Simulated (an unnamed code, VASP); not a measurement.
# Ta3AsAu2O13 in VASP and in the unnamed code

The input INCAR:

```
SYSTEM = Ta3AsAu2O13
PREC     = Accurate       ! precision mode
ENCUT    = 520            ! plane-wave cutoff, eV
EDIFF    = 1E-6           ! SCF threshold, eV
ISMEAR   = -1             ! smearing method
SIGMA    = 0.05           ! smearing width, eV
LREAL    = Auto         
LASPH    = .TRUE.         ! aspherical terms in the spheres
NELM     = 60             ! most SCF steps
ALGO     = Normal         ! electronic algorithm
ISIF     = 2              ! what is computed and relaxed
LWAVE    = .FALSE.        ! write WAVECAR
LCHARG   = .FALSE.        ! write CHGCAR
GGA      = PE             ! functional
NBANDS   = 84             ! bands
```

File KPOINTS:

```
Automatic mesh
0
G
  4 4 2
  0 0 0
```

POSCAR

```
Ta3AsAu2O13
1.0
    5.3783547511      0.0000000000      0.0000000000
   -2.6891773755      4.6577966369      0.0000000000
    0.0000000000      0.0000000000      9.4495579137
Ta As Au O
3 1 2 13
Direct
    0.0000000000      0.0000000000      0.1940800000
    0.0000000000      0.0000000000      0.8059200000
    0.6666700000      0.3333300000      0.0000000000
    0.0000000000      0.0000000000      0.5000000000
    0.3333300000      0.6666700000      0.2742800000
    0.3333300000      0.6666700000      0.7257200000
    0.0000000000      0.0000000000      0.0000000000
    0.2394700000      0.9712900000      0.3640200000
    0.0287100000      0.2681800000      0.3640200000
    0.7318200000      0.7605300000      0.3640200000
    0.2394700000      0.9712900000      0.6359800000
    0.0287100000      0.2681800000      0.6359800000
    0.7318200000      0.7605300000      0.6359800000
    0.3845200000      0.3342500000      0.8584400000
    0.6657500000      0.0502600000      0.8584400000
    0.9497400000      0.6154800000      0.8584400000
    0.3845200000      0.3342500000      0.1415600000
    0.6657500000      0.0502600000      0.1415600000
    0.9497400000      0.6154800000      0.1415600000
```

The input input.yaml:

```yaml
crystal:
  lattice:
    - [5.3783547511, 0.0, 0.0]
    - [-2.6891773755, 4.6577966369, 0.0]
    - [0.0, 0.0, 9.4495579137]
  atoms:
    - { symbol: Ta, position: [0.0, 0.0, 0.19408] }
    - { symbol: Ta, position: [0.0, 0.0, 0.80592] }
    - { symbol: Ta, position: [0.66667, 0.33333, 0.0] }
    - { symbol: As, position: [0.0, 0.0, 0.5] }
    - { symbol: Au, position: [0.33333, 0.66667, 0.27428] }
    - { symbol: Au, position: [0.33333, 0.66667, 0.72572] }
    - { symbol: O, position: [0.0, 0.0, 0.0] }
    - { symbol: O, position: [0.23947, 0.97129, 0.36402] }
    - { symbol: O, position: [0.02871, 0.26818, 0.36402] }
    - { symbol: O, position: [0.73182, 0.76053, 0.36402] }
    - { symbol: O, position: [0.23947, 0.97129, 0.63598] }
    - { symbol: O, position: [0.02871, 0.26818, 0.63598] }
    - { symbol: O, position: [0.73182, 0.76053, 0.63598] }
    - { symbol: O, position: [0.38452, 0.33425, 0.85844] }
    - { symbol: O, position: [0.66575, 0.05026, 0.85844] }
    - { symbol: O, position: [0.94974, 0.61548, 0.85844] }
    - { symbol: O, position: [0.38452, 0.33425, 0.14156] }
    - { symbol: O, position: [0.66575, 0.05026, 0.14156] }
    - { symbol: O, position: [0.94974, 0.61548, 0.14156] }
kpoints:
  mp_grid: { grid: [4, 4, 2] }
scf:
  occupations: { method: fermi_dirac, width: 0.05 }
hamiltonian:
  xc: pbe
  pseudopotentials: { kind: all_electron, lapw: { basis_error: 0.003 } }
output:
  forces: true
  stress: true
  eigenvalues: true
```

Change from the starting cell: volume scaled by 0.96.

Alike in both runs: task single point; functional PBE; k mesh 4 × 4 × 2; occupations fermi-dirac, width 0.05 eV; no spin polarisation.

|  | VASP | unnamed code |
| --- | --- | --- |
| version | VASP 6.6.1 | unnamed code |
| potentials or method | VASP PAW PBE potentials, release 64 (Ta_pv, As, Au, O), cutoff 520 eV | all-electron LAPW, scalar-relativistic |

The unnamed code gave:

| Quantity | Value |
| --- | --- |
| gap on the k mesh at the Fermi level (eV) | none |
| pressure (GPa) | 8.2 |
| traceless stress, the component that is largest in VASP (GPa) | 1.45 |
| rms of the force components (eV/Å) | 0.245 |

Task: Which values does VASP return?

Result: gap on the k mesh at the Fermi level (eV): none; pressure (GPa): 8.9; traceless stress, the component that is largest in VASP (GPa): 1.88; rms of the force components (eV/Å): 0.274.

Atom by atom the forces differ by 0.035 eV/Å (rms over components). A gap of «none» marks a metal or a gap that the smearing closes. The unnamed code ran all-electron here, and VASP with PAW potentials.

Spin-orbit coupling is off throughout. Noted on the unnamed code's run: the k mesh is thin for a metal, which can move the energy by tens of meV per atom.

Time and hardware:

- unnamed code: 120 s of wall time on 8 threads of an Intel Xeon Platinum 8375C (Ice Lake), started by `dft run input.yaml --threads 8 --pin off --max-ram 30720MiB --backend cpu --events-out ev --progress --plain --runs-dir out`.

Each run was timed once on a shared host, so it is rough. A time includes anything else that the run computed. The unnamed code was a development build. These times show the scale of the cost.
